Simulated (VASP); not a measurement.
Set up this calculation in VASP 6.6.1, as the native input.

| Property | Result |
| --- | --- |
| Task | single point |
| Functional | r2SCAN |
| Dispersion | D3(BJ) |
| Potentials or basis | VASP PAW PBE potentials, release 64 (Mo_sv, S) |
| Cutoff | 520 eV |
| k mesh | 12 × 12 × 4 |
| Occupations | gaussian, width 0.02 eV |
| Spin | no spin polarisation |
| Dipole correction | no |
| Further INCAR settings | ALGO = Normal; EDIFF = 1e-06; NBANDS = 35 |

Crystal: MoS2.

```
Mo S
1.0
     3.18604    0.00000    0.00000
    -1.59302    2.75919    0.00000
     0.00000    0.00000   12.94498
Mo S
2 4
Direct
  0.33333 0.66667 0.25000
  0.66667 0.33333 0.75000
  0.33333 0.66667 0.63009
  0.66667 0.33333 0.13009
  0.33333 0.66667 0.86991
  0.66667 0.33333 0.36991
```

These files were run (other wordings do the same):

POSCAR

```
MoS2
1.0
    3.1860425729      0.0000000000      0.0000000000
   -1.5930212865      2.7591938056      0.0000000000
    0.0000000000      0.0000000000     12.9449777048
Mo S
2 4
Direct
    0.3333333333      0.6666666667      0.2500000000
    0.6666666667      0.3333333333      0.7500000000
    0.3333333333      0.6666666667      0.6300912303
    0.6666666667      0.3333333333      0.1300912303
    0.3333333333      0.6666666667      0.8699087697
    0.6666666667      0.3333333333      0.3699087697
```

INCAR.step1

```
ALGO     = Normal         # electronic algorithm
EDIFF    = 1E-4           # SCF threshold, eV
ENCUT    = 520            # plane-wave cutoff, eV
GGA      = PE             # functional
ISMEAR   = 0              # smearing method
LASPH    = True           # aspherical terms in the spheres
LCHARG   = False          # write CHGCAR
LREAL    = False          # projectors in reciprocal space
LWAVE    = True           # write WAVECAR
NBANDS   = 35             # bands
NELM     = 80             # most SCF steps
PREC     = Accurate       # precision mode
SIGMA    = 0.02           # smearing width, eV
```

INCAR.step2

```
ALGO     = Normal         # electronic algorithm
EDIFF    = 1E-6           # SCF threshold, eV
ENCUT    = 520            # plane-wave cutoff, eV
ISIF     = 2              # what is computed and relaxed
ISMEAR   = 0              # smearing method
ISTART   = 1            
IVDW     = 12             # dispersion correction
LASPH    = True           # aspherical terms in the spheres
LCHARG   = False          # write CHGCAR
LMIXTAU  = True         
LREAL    = False          # projectors in reciprocal space
LWAVE    = False          # write WAVECAR
METAGGA  = R2SCAN         # meta-GGA
NBANDS   = 35             # bands
NELM     = 80             # most SCF steps
PREC     = Accurate       # precision mode
SIGMA    = 0.02           # smearing width, eV
VDW_A1   = 0.49484001   
VDW_A2   = 5.73083694   
VDW_S6   = 1.0          
VDW_S8   = 0.78981345
```

KPOINTS

```
k-points
0
Gamma
  12 12 4
```

Potentials or basis: VASP PAW PBE potentials, release 64 (Mo_sv, S).

Launch:

```bash
$ cat potpaw_PBE.64/Mo_sv/POTCAR potpaw_PBE.64/S/POTCAR > POTCAR
$ cp INCAR.step1 INCAR
$ mpirun -np 1 vasp_std > vasp.out
$ cp INCAR.step2 INCAR
$ mpirun -np 1 vasp_std > vasp.out
```

It gave:

```yaml
Pressure: -1.7 GPa
Largest_force: 0.006 eV/Å
Band_gap_on_the_k_mesh: 1.16 eV (least direct gap 1.72 eV)
Dispersion_energy_per_atom: -0.188 eV
```

Caveat: the PAW data sets were made with another functional, which shifts forces and pressure a little.

It took 13 min on 1 thread of AMD EPYC 7R13 Processor (Zen 3) (shared host), peak memory 0.32 GiB.
